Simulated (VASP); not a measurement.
# Si16O31 (a cell with a defect) in VASP: a series of runs

The runs below take Si16O31 (a cell with a defect) through single point, with PBE.

All numbers are computed with VASP 6.6.1; they aren't measurements. Logs are shortened: lines on timing, memory, paths and dates and some standing lists are left out, and cuts for length are marked.

## (1) The cell of the first run

The cell holds a defect, 47 atoms: a = 10.098 Å, b = 10.098 Å, c = 10.098 Å, α = 119.58°, β = 119.58°, γ = 90.74°.

## (2) Single point, PBE

File INCAR:

```
  PREC = Accurate
  ENCUT = 520
  EDIFF = 1E-6
  ISMEAR = -1
  SIGMA = 0.01
  LREAL = Auto
  LASPH = True
  NELM = 120
  ALGO = Normal
  ISIF = 2
  LWAVE = False
  LCHARG = False
  GGA = PE
  NBANDS = 154
  GGA_COMPAT = False
```

File KPOINTS:

```
Automatic mesh
0
Gamma
  1 1 1
```

File POSCAR:

```
Si16O31
1.0
   -5.0813926900      5.0813926900      7.0944098900
    5.0813926900     -5.0813926900      7.0944098900
    5.0813926900      5.0813926900     -7.0944098900
Si O
16 31
Direct
    0.0819202516      0.0881674755      0.7064582071
    0.1440210212      0.6501921741      0.2556319238
    0.6112486107      0.0928911153      0.2084047394
    0.6176451184      0.6322347180      0.7238292581
    0.4593571026      0.1970814588     -0.0622780376
    0.5246078745      0.7486879327      0.5388002269
    0.9816623161      0.2848131702      0.5231676009
    1.0057041983      0.8088791173      0.0284043652
    0.0434351591      0.2805069928      0.0369526029
   -0.0228902169      0.7106431401      0.4668485770
    0.5211621088      0.2455498106      0.4965053821
    0.5081807252      0.7202213005     -0.0035681630
    0.1538694231      0.1858366923      0.3172958770
    0.1294987893      0.6573409058      0.7809558895
    0.6631707943      0.1385690854      0.7712981625
    0.6054823851      0.5694364575      0.2324282145
    0.0774301870      0.1569484380      0.8867964784
    0.0243282790      0.6588339397      0.3206258325
    0.5181979898      0.1493636065      0.3095553584
    0.5212005115      0.6503207192      0.8204812624
    0.0234984946      0.4729205333      0.6811923056
    0.0325608216      0.9994616993      0.1584216019
    0.4959360391      0.3795182522      0.1024872196
    0.6225033296      0.9439214654      0.6715841287
    0.2677214778      0.1127388243      0.7696494296
    0.3306425744      0.7249490234      0.4373456127
    0.7959097971      0.2162542721      0.3452368403
    0.8114856325      0.7154466607      0.8917275087
    0.3380679613      0.1914073752      0.4379982548
    0.3192697087      0.6904136733      0.9197609037
    0.8515652884      0.2260617734      0.9486303357
    0.7958569950      0.5898049485      0.3539265579
    0.1446749074      0.2796641566      0.2216725716
    0.1048988579      0.6889129881      0.6281994832
    0.6342506974      0.1925091904      0.6330414058
    0.5763812770      0.6302047089      0.1005106322
    0.1060868560      0.4632578378      0.0975860187
   -0.0233911043      0.8960101928      0.5560613242
    0.5865793470      0.4388277867      0.5905711953
    0.6146050689      0.9121219217      0.1503313511
    0.1031171961      0.2782053915      0.4604839119
    0.0716544104      0.7836260864      0.9021639244
    0.5539967621      0.2037357050      0.8490360247
    0.5553161179      0.6682581739      0.3748123794
    0.5139953212      0.0885299563      0.0199890680
    1.0018194581      0.1799900245      0.6083205310
    1.1071432500      0.7491992782      0.1610211539
```

Potentials or basis: VASP PAW PBE potentials, release 64 (Si, O).

Run with:

```bash
$ cat potpaw_PBE.64/Si/POTCAR potpaw_PBE.64/O/POTCAR > POTCAR
$ mpirun -np 1 vasp_gam > vasp.out
```

OUTCAR:

```text
PREC = Accurate
   ENCUT = 520
   EDIFF = 1E-6
   ISMEAR = -1
   LREAL = Auto
   LASPH = True
   NELM = 120
   ISIF = 2
   GGA = PE

 ion  position               nearest neighbor table
   1  0.082  0.088  0.706-  46 1.62  17 1.62  25 1.62  38 1.63   5 3.12  10 3.13
   2  0.144  0.650  0.256-  18 1.62  47 1.63  37 1.63  26 1.63   9 3.07
   3  0.611  0.093  0.208-  27 1.62  19 1.62  40 1.63  45 1.63  12 3.09   5 3.11   7 3.14  11 3.14

   4  0.618  0.632  0.724-  28 1.64  39 1.64  20 1.64   6 2.49
   5  0.459  0.197  0.938-  43 1.62  25 1.62  23 1.63  45 1.63  16 3.11   3 3.11   1 3.12  15 3.14

   6  0.525  0.749  0.539-  44 1.64  24 1.64  26 1.65   4 2.49
   7  0.982  0.285  0.523-  46 1.62  41 1.62  27 1.62  21 1.63  14 3.08   3 3.14  13 3.15
   8  0.006  0.809  0.028-  28 1.62  22 1.63  42 1.63  47 1.63  14 3.08  13 3.13
   9  0.043  0.281  0.037-  17 1.62  31 1.62  37 1.63  33 1.63   2 3.07  13 3.12  15 3.14
  10  0.977  0.711  0.467-  18 1.62  32 1.63  34 1.63  38 1.63  16 3.08  14 3.10   1 3.13
  11  0.521  0.246  0.497-  19 1.63  29 1.63  39 1.63  35 1.64  13 3.10   3 3.14
  12  0.508  0.720  0.996-  30 1.62  36 1.63  40 1.63  20 1.63   3 3.09
  13  0.154  0.186  0.317-  41 1.62  22 1.62  29 1.62  33 1.63  11 3.10   9 3.12   8 3.13   7 3.15

  14  0.129  0.657  0.781-  30 1.62  42 1.63  34 1.63  21 1.63   8 3.08   7 3.08  10 3.10
  15  0.663  0.139  0.771-  43 1.62  31 1.62  24 1.63  35 1.64   5 3.14   9 3.14
  16  0.605  0.569  0.232-  44 1.62  23 1.63  32 1.63  36 1.63  10 3.08   5 3.11
  17  0.077  0.157  0.887-   9 1.62   1 1.62
  18  0.024  0.659  0.321-  10 1.62   2 1.62
  19  0.518  0.149  0.310-   3 1.62  11 1.63
  20  0.521  0.650  0.820-  12 1.63   4 1.64
  21  0.023  0.473  0.681-   7 1.63  14 1.63
  22  0.033  0.999  0.158-  13 1.62   8 1.63
[... 23 lines left out ...]
  46  0.002  0.180  0.608-   1 1.62   7 1.62
  47  0.107  0.749  0.161-   2 1.63   8 1.63

  LATTYP: Found a body centered tetragonal cell.
 ALAT       =    10.1627853800
 C/A-ratio  =     1.3961546219

  Lattice vectors:

 A1 = (  -5.0813926900,   5.0813926900,   7.0944098900)
 A2 = (   5.0813926900,  -5.0813926900,   7.0944098900)
 A3 = (   5.0813926900,   5.0813926900,  -7.0944098900)

Analysis of symmetry for initial positions (statically):
=====================================================================
 Subroutine PRICEL returns:
 Original cell was already a primitive cell.

 Routine SETGRP: Setting up the symmetry group for a
 body centered tetragonal supercell.

 Subroutine GETGRP returns: Found  1 space group operations
 (whereof  1 operations were pure point group operations)
 out of a pool of 16 trial point group operations.

The static configuration has the point symmetry C_1 .

Analysis of symmetry for dynamics (positions and initial velocities):
=====================================================================
 Subroutine PRICEL returns:
 Original cell was already a primitive cell.

 Routine SETGRP: Setting up the symmetry group for a
 body centered tetragonal supercell.

 Subroutine GETGRP returns: Found  1 space group operations
 (whereof  1 operations were pure point group operations)
 out of a pool of 16 trial point group operations.

The dynamic configuration has the point symmetry C_1 .

 Subroutine INISYM returns: Found  1 space group operations
 (whereof  1 operations are pure point group operations),
 and found     1 'primitive' translations

----------------------------------------------------------------------------------------

                                     Primitive cell

  volume of cell :     732.7263

  direct lattice vectors                    reciprocal lattice vectors
    -5.081392690  5.081392690  7.094409890     0.000000000  0.098398221  0.070478025
     5.081392690 -5.081392690  7.094409890     0.098398221  0.000000000  0.070478025
     5.081392690  5.081392690 -7.094409890     0.098398221  0.098398221  0.000000000

  length of vectors
    10.098106507 10.098106507 10.098106507     0.121034548  0.121034548  0.139156098

  position of ions in fractional coordinates (direct lattice)
     0.081920252  0.088167476  0.706458207
     0.144021021  0.650192174  0.255631924
     0.611248611  0.092891115  0.208404739
     0.617645118  0.632234718  0.723829258
     0.459357103  0.197081459  0.937721962
     0.524607874  0.748687933  0.538800227
[... 39 lines left out ...]
     0.001819458  0.179990025  0.608320531
     0.107143250  0.749199278  0.161021154

  ion indices of the primitive-cell ions
   primitive index   ion index
                 1           1
                 2           2
                 3           3
                 4           4
                 5           5
                 6           6
[... 39 lines left out ...]
                46          46
                47          47

----------------------------------------------------------------------------------------

 KPOINTS: Automatic mesh

Automatic generation of k-mesh.
 Grid dimensions read from file:
 generate k-points for:    1    1    1

 Generating k-lattice:

  Cartesian coordinates                     Fractional coordinates (reciprocal lattice)
     0.000000000  0.098398221  0.070478025     1.000000000  0.000000000 -0.000000000
     0.098398221  0.000000000  0.070478025     0.000000000  1.000000000 -0.000000000
     0.098398221  0.098398221  0.000000000     0.000000000  0.000000000  1.000000000

  Length of vectors
     0.121034548  0.121034548  0.139156098

  Shift w.r.t. Gamma in fractional coordinates (k-lattice)
     0.000000000  0.000000000  0.000000000

 Subroutine IBZKPT returns following result:
 ===========================================

 Found      1 irreducible k-points:

 Following reciprocal coordinates:
            Coordinates               Weight
  0.000000  0.000000  0.000000      1.000000
   k-points           NKPTS =      1   k-points in BZ     NKDIM =      1   number of bands    NBANDS=    154
   number of dos      NEDOS =    301   number of ions     NIONS =     47
   total plane-waves  NPLWV = 512000
   dimension x,y,z NGX =    80 NGY =   80 NGZ =   80
   dimension x,y,z NGXF=   160 NGYF=  160 NGZF=  160
   ions per type =              16  31
   NGX,Y,Z   is equivalent  to a cutoff of  13.17, 13.17, 13.17 a.u.
   NGXF,Y,Z  is equivalent  to a cutoff of  26.34, 26.34, 26.34 a.u.
 SYSTEM =  unknown system
   PREC   = accura    normal or accurate (medium, high low for compatibility)
   ISTART =      0    job   : 0-new  1-cont  2-samecut
   ICHARG =      2    charge: 1-file 2-atom 10-const
   ISPIN  =      1    spin polarized calculation?
   LNONCOLLINEAR =      F non collinear calculations
   LSORBIT =      F    spin-orbit coupling
   LASPH  =      T    aspherical Exc in radial PAW
   ENCUT  =  520.0 eV  38.22 Ry    6.18 a.u.  18.78 18.78 18.78*2*pi/ulx,y,z
   NELM   =    120;   NELMIN=  2; NELMDL= -5     # of ELM steps
   EDIFF  = 0.1E-05   stopping-criterion for ELM
   LREAL  =      T    real-space projection
   EDIFFG = 0.1E-04   stopping-criterion for IOM
   NSW    =      0    number of steps for IOM
   IBRION =     -1    ionic relax: 0-MD 1-quasi-New 2-CG
   NFREE  =      0    steps in history (QN), initial steepest desc. (CG)
   ISIF   =      2    stress and relaxation
   ISYM   =      2    0-nonsym 1-usesym 2-fastsym
   POTIM  = 0.5000    time-step for ionic-motion
   TEBEG  =    0.0;   TEEND  =   0.0 temperature during run
   PSTRESS=    0.0 pullay stress
   NELECT =     250.0000    total number of electrons
   NUPDOWN=      -1.0000    fix difference up-down
   EMIN   =  10.00;   EMAX   =-10.00  energy-range for DOS
   EFERMI =   0.00;   METHOD = LEGACY
   ISMEAR =    -1;   SIGMA  =   0.01  broadening in eV -4-tet -1-fermi 0-gaus
   EFERMI_NEDOS =   21; number of points for ismear=-14 and -15
   IALGO  =     38    algorithm
   IMIX   =      4    mixing-type and parameters
     AMIX     =   0.40;   BMIX     =  1.00
     AMIX_MAG =   1.60;   BMIX_MAG =  1.00
  volume/ion in A,a.u.               =      15.59       105.21
  Fermi-wavevector in a.u.,A,eV,Ry     =   1.143951  2.161755 17.804921  1.308625
  Thomas-Fermi vector in A             =   2.280645
   LORBIT       =      0    0 simple, 1 ext, 2 COOP (PROOUT), +10 PAW based schemes
   GGA     = PE    functional components
   LHFCALC =     F    Hartree Fock is set to
   AEXX    =    0.0000 exact exchange contribution
   IVDW    =     0    specifies the selected vdW correction
   LEPSILON=     F    determine dielectric tensor
   LRPA    =     F    only Hartree local field effects (RPA)
 non-spin polarized calculation
  energy-cutoff  :      520.00
  volume of cell :      732.73
 maximum number of plane-waves:      9870
 NGX is ok and might be reduce to    80
   NGX = 37   NGY = 37   NGZ = 37

 number of electron     249.9999996 magnetization

 Free energy of the ion-electron system (eV)
  ---------------------------------------------------
  ext. energy  EPLUGINS =         0.00000000
  ---------------------------------------------------
  free energy    TOTEN  =      -369.64906485 eV

  energy without entropy =     -369.64906485  energy(sigma->0) =     -369.64906485

 E-fermi :   0.0161     XC(G=0):  -8.0398

 val. band max:       -0.2836647110   @ k =   0.0000   0.0000   0.0000
 cond. band min:       5.3326190264   @ k =   0.0000   0.0000   0.0000
 fundamental gap:      5.6162837374
 Fermi energy:         0.0161291227

 k-point     1 :       0.0000    0.0000    0.0000
  band No.  band energies     occupation
      1     -19.5966      2.00000
      2     -19.2073      2.00000
      3     -19.1933      2.00000
      4     -19.1888      2.00000
      5     -19.0678      2.00000
      6     -18.7522      2.00000
[... 129 lines left out ...]
    136       8.2509      0.00000
    137       8.2551      0.00000
 [bands above 137 left out]

------------------------ aborting loop because EDIFF is reached ----------------------------------------

  FORCE on cell =-STRESS in cart. coord.  units (eV):
  Direction    XX          YY          ZZ          XY          YZ          ZX
  --------------------------------------------------------------------------------------
  -------------------------------------------------------------------------------------
  Total       -1.4525410     -8.5091795     -2.3452644     -0.4515903      5.8322334     -0.9460914
  in kB       -3.1761223    -18.6061485     -5.1281487     -0.9874461     12.7527455     -2.0687209
  external PRESSURE =      -8.9701398 kB  Pullay stress =       0.0000000 kB

 VOLUME and BASIS-vectors are now :
 -----------------------------------------------------------------------------
  energy-cutoff  :      520.00
  volume of cell :      732.73
      direct lattice vectors                 reciprocal lattice vectors
    -5.081392690  5.081392690  7.094409890     0.000000000  0.098398221  0.070478025
     5.081392690 -5.081392690  7.094409890     0.098398221  0.000000000  0.070478025
     5.081392690  5.081392690 -7.094409890     0.098398221  0.098398221  0.000000000

 POSITION                                       TOTAL-FORCE (eV/Angst)
 -----------------------------------------------------------------------------------
      3.62154      3.55805     -3.80523        -0.006135     -0.018891     -0.014071
      3.87102     -1.27309      3.82092         0.011333     -0.008417      0.016851
     -1.57499      3.69296      3.51695        -0.006620     -0.006595      0.004479
      3.75220      3.60393      3.73202        -0.005148     -0.028383      0.028976
      3.43221      6.09766     -1.99554        -0.015597     -0.019938     -0.003716
      3.87649      1.59922      5.21081         0.006290      0.030220     -0.022365
[... 39 lines left out ...]
      3.99647      2.18576     -3.02584        -0.001585      0.006718      0.016143
      4.08075     -2.44433      4.93289         0.000229     -0.002824     -0.005117
 -----------------------------------------------------------------------------------
    total drift:                               -0.009668      0.000561      0.007713

  FREE ENERGIE OF THE ION-ELECTRON SYSTEM (eV)
  ---------------------------------------------------
  free  energy   TOTEN  =      -369.6490648500 eV

  energy  without entropy=     -369.6490648500  energy(sigma->0) =     -369.64906485
```

Run time: 8.2 min. Hardware: 1 thread of Intel Xeon 8259CL, shared host; peak memory 0.89 GiB.

Results:

- Free energy: -369.6491 eV
- Pressure: -0.9 GPa
- Largest force: 0.041 eV/Å
- Band gap on the k mesh: 5.62 eV

Forces on the atoms (eV/Å):
```
Si  -0.006 -0.019 -0.014
Si   0.011 -0.008  0.017
Si  -0.007 -0.007  0.004
Si  -0.005 -0.028  0.029
Si  -0.016 -0.020 -0.004
Si   0.006  0.030 -0.022
Si   0.013 -0.008 -0.010
Si   0.023 -0.009 -0.007
Si  -0.003  0.010 -0.001
Si  -0.020 -0.002  0.000
Si  -0.013  0.007  0.006
Si  -0.013  0.013 -0.015
Si   0.023  0.002 -0.008
Si   0.013  0.012  0.011
Si  -0.002  0.012  0.004
Si   0.011 -0.006 -0.016
O   -0.006 -0.012  0.014
O    0.010  0.010  0.012
O   -0.004  0.012  0.006
O    0.014  0.004 -0.001
O   -0.001  0.001  0.010
O   -0.002  0.015  0.010
O   -0.012  0.000  0.005
O    0.016  0.001  0.005
O    0.017  0.005 -0.007
O   -0.011 -0.011 -0.003
O    0.000  0.004 -0.012
O   -0.006 -0.005  0.013
O   -0.003 -0.005  0.010
O   -0.002 -0.005  0.007
O   -0.007  0.004  0.010
O    0.000 -0.001 -0.001
O   -0.002 -0.003 -0.006
O    0.007 -0.006 -0.012
O    0.005 -0.008 -0.009
O    0.003  0.002 -0.008
O   -0.005  0.004 -0.008
O   -0.006  0.010  0.000
O   -0.003 -0.003 -0.004
O    0.003 -0.011 -0.001
O   -0.008 -0.001 -0.009
O   -0.002  0.004 -0.009
O   -0.006  0.007  0.001
O   -0.010  0.004 -0.002
O    0.010 -0.001  0.006
O   -0.002  0.007  0.016
O    0.000 -0.003 -0.005
```

Stress tensor (GPa, compression positive):
```
-0.32 -0.10 -0.21
-0.10 -1.86  1.28
-0.21  1.28 -0.51
```

Caveat: the k points lie up to 0.76 Å⁻¹ apart.

(Part 1 of 2 ends here.)
